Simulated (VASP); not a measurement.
# TePbS4 (P-3m1) in VASP: a series of runs

Runs on TePbS4. Level: PBE. Tasks: relaxation of cell and atoms, single point.

Everything below comes from runs of VASP 6.6.1. Logs are shortened: lines on timing, memory, paths and dates and some standing lists are left out, and cuts for length are marked.

## 1. The cell of the first run

It takes space group P-3m1 (No. 164, trigonal). Conventional cell: a = 3.841 Å, b = 3.841 Å, c = 13.374 Å, α = 90.00°, β = 90.00°, γ = 120.00°. Within 3.6 Å of Te (site symmetry -3m) lie 6 S at 2.70 Å. Within 3.6 Å of Pb (site symmetry -3m) lie 6 S at 2.71 Å. Within 3.6 Å of S (site symmetry 3m) lie 3 Pb at 2.71 Å. S (site symmetry 3m) has 3 Te at 2.70 Å within 3.6 Å.

The cell was generated, and may not be a known phase.

## 2. Relaxation of cell and atoms, PBE

Input file INCAR:

```
PREC = Accurate
ENCUT = 500
EDIFF = 1E-7
ISMEAR = 0
SIGMA = 0.01
LREAL = False
LASPH = True
NELM = 120
ALGO = Normal
ISIF = 3
LWAVE = False
LCHARG = False
GGA = PE
IBRION = 2
NSW = 100
EDIFFG = -0.01
GGA_COMPAT = False
NELMIN = 4
```

Input file KPOINTS:

```
Automatic mesh
0
Gamma
  12 12 4
```

Input file POSCAR:

```
TePbS4
1.0
    3.8412749933      0.0000000000      0.0000000000
   -1.9206374966      3.3266417271      0.0000000000
    0.0000000000      0.0000000000     13.3736972198
Te Pb S
1 1 4
Direct
    0.0000000000      0.0000000000      0.5000000000
    0.0000000000      0.0000000000      0.0000000000
    0.6666666667      0.3333333333      0.8839429404
    0.6666666667      0.3333333333      0.3845343925
    0.3333333333      0.6666666667      0.6154656075
    0.3333333333      0.6666666667      0.1160570596
```

Potentials or basis: VASP PAW PBE potentials, release 64 (Te, Pb_d, S).

Launch:

```console
> cat potpaw_PBE.64/Te/POTCAR potpaw_PBE.64/Pb_d/POTCAR potpaw_PBE.64/S/POTCAR > POTCAR
> mpirun -np 1 vasp_std > vasp.out
```

OUTCAR:

```text
PREC = Accurate
   ENCUT = 500
   EDIFF = 1E-7
   ISMEAR = 0
   LREAL = False
   LASPH = True
   NELM = 120
   ISIF = 3
   GGA = PE
   IBRION = 2
   NSW = 100
   EDIFFG = -0.01
   NELMIN = 4

 ion  position               nearest neighbor table
   1  0.000  0.000  0.500-   4 2.70   5 2.70   5 2.70   4 2.70   4 2.70   5 2.70
   2  0.000  0.000  0.000-   3 2.71   6 2.71   6 2.71   3 2.71   3 2.71   6 2.71
   3  0.667  0.333  0.884-   2 2.71   2 2.71   2 2.71
   4  0.667  0.333  0.385-   1 2.70   1 2.70   1 2.70
   5  0.333  0.667  0.615-   1 2.70   1 2.70   1 2.70
   6  0.333  0.667  0.116-   2 2.71   2 2.71   2 2.71

  LATTYP: Found a hexagonal cell.
 ALAT       =     3.8412749933
 C/A-ratio  =     3.4815776645

  Lattice vectors:

 A1 = (   3.8412749933,   0.0000000000,   0.0000000000)
 A2 = (  -1.9206374966,   3.3266417271,   0.0000000000)
 A3 = (   0.0000000000,   0.0000000000,  13.3736972198)

Analysis of symmetry for initial positions (statically):
=====================================================================
 Subroutine PRICEL returns:
 Original cell was already a primitive cell.

 Routine SETGRP: Setting up the symmetry group for a
 hexagonal supercell.

 Subroutine GETGRP returns: Found 12 space group operations
 (whereof 12 operations were pure point group operations)
 out of a pool of 24 trial point group operations.

The static configuration has the point symmetry D_3d.

Analysis of symmetry for dynamics (positions and initial velocities):
=====================================================================
 Subroutine PRICEL returns:
 Original cell was already a primitive cell.

 Routine SETGRP: Setting up the symmetry group for a
 hexagonal supercell.

 Subroutine GETGRP returns: Found 12 space group operations
 (whereof 12 operations were pure point group operations)
 out of a pool of 24 trial point group operations.

The dynamic configuration has the point symmetry D_3d.

 Subroutine INISYM returns: Found 12 space group operations
 (whereof 12 operations are pure point group operations),
 and found     1 'primitive' translations

----------------------------------------------------------------------------------------

                                     Primitive cell

  volume of cell :     170.8964

  direct lattice vectors                    reciprocal lattice vectors
     3.841274993  0.000000000  0.000000000     0.260330229  0.150301728  0.000000000
    -1.920637497  3.326641727  0.000000000     0.000000000  0.300603456  0.000000000
     0.000000000  0.000000000 13.373697220     0.000000000  0.000000000  0.074773638

  length of vectors
     3.841274993  3.841274993 13.373697220     0.300603456  0.300603456  0.074773638

  position of ions in fractional coordinates (direct lattice)
     0.000000000  0.000000000  0.500000000
     0.000000000  0.000000000  0.000000000
     0.666666667  0.333333333  0.883942940
     0.666666667  0.333333333  0.384534393
     0.333333333  0.666666667  0.615465607
     0.333333333  0.666666667  0.116057060

  ion indices of the primitive-cell ions
   primitive index   ion index
                 1           1
                 2           2
                 3           3
                 4           4
                 5           5
                 6           6

----------------------------------------------------------------------------------------

 KPOINTS: Automatic mesh

Automatic generation of k-mesh.
 Grid dimensions read from file:
 generate k-points for:   12   12    4

 Generating k-lattice:

  Cartesian coordinates                     Fractional coordinates (reciprocal lattice)
     0.021694186  0.012525144  0.000000000     0.083333333  0.000000000  0.000000000
     0.000000000  0.025050288  0.000000000     0.000000000  0.083333333  0.000000000
     0.000000000  0.000000000  0.018693410     0.000000000  0.000000000  0.250000000

  Length of vectors
     0.025050288  0.025050288  0.018693410

  Shift w.r.t. Gamma in fractional coordinates (k-lattice)
     0.000000000  0.000000000  0.000000000

 Subroutine IBZKPT returns following result:
 ===========================================

 Found     69 irreducible k-points:

 Following reciprocal coordinates:
            Coordinates               Weight
  0.000000  0.000000  0.000000      1.000000
  0.083333  0.000000  0.000000      6.000000
  0.166667  0.000000  0.000000      6.000000
  0.250000  0.000000  0.000000      6.000000
  0.333333  0.000000  0.000000      6.000000
  0.416667  0.000000  0.000000      6.000000
[... 16 lines left out ...]
  0.166667  0.000000  0.250000      6.000000
  0.000000  0.166667  0.250000      6.000000
 [... further k-points ...]
   k-points           NKPTS =     69   k-points in BZ     NKDIM =     69   number of bands    NBANDS=     26
   number of dos      NEDOS =    301   number of ions     NIONS =      6
   total plane-waves  NPLWV =  76832
   dimension x,y,z NGX =    28 NGY =   28 NGZ =   98
   dimension x,y,z NGXF=    56 NGYF=   56 NGZF=  196
   ions per type =               1   1   4
   NGX,Y,Z   is equivalent  to a cutoff of  12.12, 12.12, 12.18 a.u.
   NGXF,Y,Z  is equivalent  to a cutoff of  24.24, 24.24, 24.36 a.u.
 SYSTEM =  unknown system
   PREC   = accura    normal or accurate (medium, high low for compatibility)
   ISTART =      0    job   : 0-new  1-cont  2-samecut
   ICHARG =      2    charge: 1-file 2-atom 10-const
   ISPIN  =      1    spin polarized calculation?
   LNONCOLLINEAR =      F non collinear calculations
   LSORBIT =      F    spin-orbit coupling
   LASPH  =      T    aspherical Exc in radial PAW
   ENCUT  =  500.0 eV  36.75 Ry    6.06 a.u.   7.00  7.00 24.38*2*pi/ulx,y,z
   NELM   =    120;   NELMIN=  4; NELMDL= -5     # of ELM steps
   EDIFF  = 0.1E-06   stopping-criterion for ELM
   LREAL  =      F    real-space projection
   EDIFFG = -.1E-01   stopping-criterion for IOM
   NSW    =    100    number of steps for IOM
   IBRION =      2    ionic relax: 0-MD 1-quasi-New 2-CG
   NFREE  =      1    steps in history (QN), initial steepest desc. (CG)
   ISIF   =      3    stress and relaxation
   ISYM   =      2    0-nonsym 1-usesym 2-fastsym
   POTIM  = 0.5000    time-step for ionic-motion
   TEBEG  =    0.0;   TEEND  =   0.0 temperature during run
   PSTRESS=    0.0 pullay stress
   NELECT =      44.0000    total number of electrons
   NUPDOWN=      -1.0000    fix difference up-down
   EMIN   =  10.00;   EMAX   =-10.00  energy-range for DOS
   EFERMI =   0.00;   METHOD = LEGACY
   ISMEAR =     0;   SIGMA  =   0.01  broadening in eV -4-tet -1-fermi 0-gaus
   EFERMI_NEDOS =   21; number of points for ismear=-14 and -15
   IALGO  =     38    algorithm
   IMIX   =      4    mixing-type and parameters
     AMIX     =   0.40;   BMIX     =  1.00
     AMIX_MAG =   1.60;   BMIX_MAG =  1.00
  volume/ion in A,a.u.               =      28.48       192.21
  Fermi-wavevector in a.u.,A,eV,Ry     =   1.041473  1.968099 14.757782  1.084666
  Thomas-Fermi vector in A             =   2.176095
   LORBIT       =      0    0 simple, 1 ext, 2 COOP (PROOUT), +10 PAW based schemes
   GGA     = PE    functional components
   LHFCALC =     F    Hartree Fock is set to
   AEXX    =    0.0000 exact exchange contribution
   IVDW    =     0    specifies the selected vdW correction
   LEPSILON=     F    determine dielectric tensor
   LRPA    =     F    only Hartree local field effects (RPA)
 conjugate gradient relaxation of ions
 non-spin polarized calculation
 Gauss-broadening in eV      SIGMA  =   0.01
  energy-cutoff  :      500.00
  volume of cell :      170.90
 maximum number of plane-waves:      4363
   NGX = 13   NGY = 13   NGZ = 49

--------------------------------------- Ionic step        1  -------------------------------------------

 number of electron      44.0000002 magnetization

 Free energy of the ion-electron system (eV)
  ---------------------------------------------------
  ext. energy  EPLUGINS =         0.00000000
  ---------------------------------------------------
  free energy    TOTEN  =       -22.79716986 eV

  energy without entropy =      -22.79716986  energy(sigma->0) =      -22.79716986

------------------------ aborting loop because EDIFF is reached ----------------------------------------

  FORCE on cell =-STRESS in cart. coord.  units (eV):
  Direction    XX          YY          ZZ          XY          YZ          ZX
  --------------------------------------------------------------------------------------
  -------------------------------------------------------------------------------------
  Total       -0.0470036     -0.0470036     -0.2243859     -0.0000000      0.0000000      0.0000000
  in kB       -0.4406648     -0.4406648     -2.1036487     -0.0000000      0.0000000      0.0000000
  external PRESSURE =      -0.9949928 kB  Pullay stress =       0.0000000 kB

 VOLUME and BASIS-vectors are now :
 -----------------------------------------------------------------------------
  energy-cutoff  :      500.00
  volume of cell :      170.90
      direct lattice vectors                 reciprocal lattice vectors
     3.841274993  0.000000000  0.000000000     0.260330229  0.150301728  0.000000000
    -1.920637497  3.326641727  0.000000000     0.000000000  0.300603456  0.000000000
     0.000000000  0.000000000 13.373697220     0.000000000  0.000000000  0.074773638
[... 121 lines left out ...]
 POSITION                                       TOTAL-FORCE (eV/Angst)
 -----------------------------------------------------------------------------------
     -0.00000     -0.00000      6.67218         0.000000     -0.000000     -0.000000
     -0.00000     -0.00000     13.34436         0.000000     -0.000000     -0.000000
      1.92114      1.10917     11.79527         0.000000      0.000000     -0.013051
      1.92114      1.10917      5.13425        -0.000000     -0.000000      0.000704
     -0.00000      2.21835      8.21011         0.000000      0.000000     -0.000704
     -0.00000      2.21835      1.54908        -0.000000     -0.000000      0.013051
 -----------------------------------------------------------------------------------
    total drift:                                0.000000     -0.000000     -0.000000

  FREE ENERGIE OF THE ION-ELECTRON SYSTEM (eV)
  ---------------------------------------------------
  free  energy   TOTEN  =       -22.7975714973 eV

  energy  without entropy=      -22.7975714973  energy(sigma->0) =      -22.79757150

--------------------------------------- Ionic step        5  -------------------------------------------

 number of electron      44.0000005 magnetization

 Free energy of the ion-electron system (eV)
  ---------------------------------------------------
  ext. energy  EPLUGINS =         0.00000000
  ---------------------------------------------------
  free energy    TOTEN  =       -22.79758143 eV

  energy without entropy =      -22.79758143  energy(sigma->0) =      -22.79758143

 E-fermi :   3.1638     XC(G=0):  -8.5380

 val. band max:        3.0692837127   @ k =   0.0833   0.0833   0.5000
 cond. band min:       3.2675133689   @ k =   0.5000   0.0000   0.5000
 fundamental gap:      0.1982296562
 Fermi energy:         3.1638334292

 k-point     1 :       0.0000    0.0000    0.0000
  band No.  band energies     occupation
      1     -13.5013      2.00000
      2     -13.5013      2.00000
      3     -13.4482      2.00000
      4     -13.3930      2.00000
      5     -13.3930      2.00000
      6     -11.6799      2.00000
[... 18 lines left out ...]
     25       4.7969      0.00000
     26       4.7969      0.00000
[... 644 lines left out ...]
      4     -13.4109      2.00000
      5     -13.3913      2.00000
      6     -11.3775      2.00000
[... 18 lines left out ...]
     25       5.2377      0.00000
     26       5.4291      0.00000

 [... further k-points ...]

------------------------ aborting loop because EDIFF is reached ----------------------------------------

  FORCE on cell =-STRESS in cart. coord.  units (eV):
  Direction    XX          YY          ZZ          XY          YZ          ZX
  --------------------------------------------------------------------------------------
  -------------------------------------------------------------------------------------
  Total       -0.0364586     -0.0364586     -0.0041716     -0.0000000     -0.0000000      0.0000000
  in kB       -0.3421282     -0.3421282     -0.0391464     -0.0000000     -0.0000000      0.0000000
  external PRESSURE =      -0.2411342 kB  Pullay stress =       0.0000000 kB

 VOLUME and BASIS-vectors are now :
 -----------------------------------------------------------------------------
  energy-cutoff  :      500.00
  volume of cell :      170.73
      direct lattice vectors                 reciprocal lattice vectors
     3.845192797  0.000000000 -0.000000000     0.260064983  0.150148588  0.000000000
    -1.922596398  3.330034644  0.000000000    -0.000000000  0.300297176  0.000000000
    -0.000000000 -0.000000000 13.333838520     0.000000000 -0.000000000  0.074997158

 POSITION                                       TOTAL-FORCE (eV/Angst)
 -----------------------------------------------------------------------------------
     -1.92260      3.33003      6.66692         0.000000      0.000000     -0.000000
     -1.92260      3.33003      0.00000         0.000000     -0.000000     -0.000000
      1.92260      1.11001     11.78507         0.000000      0.000000     -0.007323
      1.92260      1.11001      5.13140         0.000000      0.000000     -0.008364
     -0.00000      2.22002      8.20244        -0.000000     -0.000000      0.008364
     -0.00000      2.22002      1.54877        -0.000000     -0.000000      0.007323
 -----------------------------------------------------------------------------------
    total drift:                               -0.000000      0.000000      0.000000

  FREE ENERGIE OF THE ION-ELECTRON SYSTEM (eV)
  ---------------------------------------------------
  free  energy   TOTEN  =       -22.7975814312 eV

  energy  without entropy=      -22.7975814312  energy(sigma->0) =      -22.79758143

 reached required accuracy - stopping structural energy minimisation
```

It took 25 min on 1 thread of Intel Xeon 8259CL, shared host; peak memory 0.47 GiB.

What came out:

| Quantity | Value |
| --- | --- |
| Free energy | -22.7976 eV |
| Relaxed volume | 28.46 Å³/atom |
| Relaxed cell | a = 3.845 Å, b = 3.845 Å, c = 13.334 Å, α = 90.00°, β = 90.00°, γ = 120.00° |
| Space group after relaxing (to 0.1 Å) | P-3m1 (No. 164) |
| Energy gained by relaxing | 0.1 meV/atom |
| Ionic steps | 5 |
| Pressure after relaxing | 0.0 GPa |
| Largest force after relaxing | 0.008 eV/Å |
| Band gap on the k mesh | 0.20 eV (least direct gap 0.86 eV) |

Forces on the atoms (eV/Å):
```
Te   0.000  0.000  0.000
Pb   0.000  0.000  0.000
S    0.000  0.000 -0.007
S    0.000  0.000 -0.008
S    0.000  0.000  0.008
S    0.000  0.000  0.007
```

Step by step:
| step | energy change (eV) | largest force (eV/Å) | pressure (GPa) | volume (Å³) |
| --- | --- | --- | --- | --- |
| 1 | 0.0000 | 0.0465 | -0.10 | 170.90 |
| 2 | -0.0003 | 0.0210 | 0.07 | 170.46 |
| 3 | -0.0003 | 0.0172 | 0.05 | 170.51 |
| 4 | -0.0004 | 0.0131 | 0.02 | 170.61 |
| 5 | -0.0004 | 0.0084 | -0.02 | 170.73 |

Final structure:
```
Te Pb S
1.0
     3.84519    0.00000    0.00000
    -1.92260    3.33003    0.00000
     0.00000    0.00000   13.33384
Te Pb S
1 1 4
Direct
  0.00000 0.00000 0.50000
  0.00000 0.00000 0.00000
  0.66667 0.33333 0.88385
  0.66667 0.33333 0.38484
  0.33333 0.66667 0.61516
  0.33333 0.66667 0.11615
```

Levels at points of the mesh, in eV from the valence-band top:
```csv
k point,band 18,band 19,band 20,band 21,band 22,band 23,band 24,band 25,band 26
"(0.00, 0.00, 0.00)",-1.03,-1.03,-0.81,-0.51,-0.51,0.63,0.78,1.73,1.73
"(0.50, 0.00, 0.00)",-1.42,-1.23,-1.19,-0.74,-0.66,0.25,2.06,3.05,3.51
"(0.00, 0.00, 0.50)",-1.03,-1.03,-0.52,-0.51,-0.51,0.44,0.91,1.73,1.73
"(0.50, 0.00, 0.50)",-1.37,-1.23,-1.04,-0.88,-0.67,0.20,2.08,3.06,3.61
```

Caveat: spin-orbit coupling is left out, which moves the levels of the heavy elements; this functional lacks dispersion, which binds layers or chains, so the pressure and a relaxed spacing across them are unreliable.

(Part 1 of 2 ends here.)
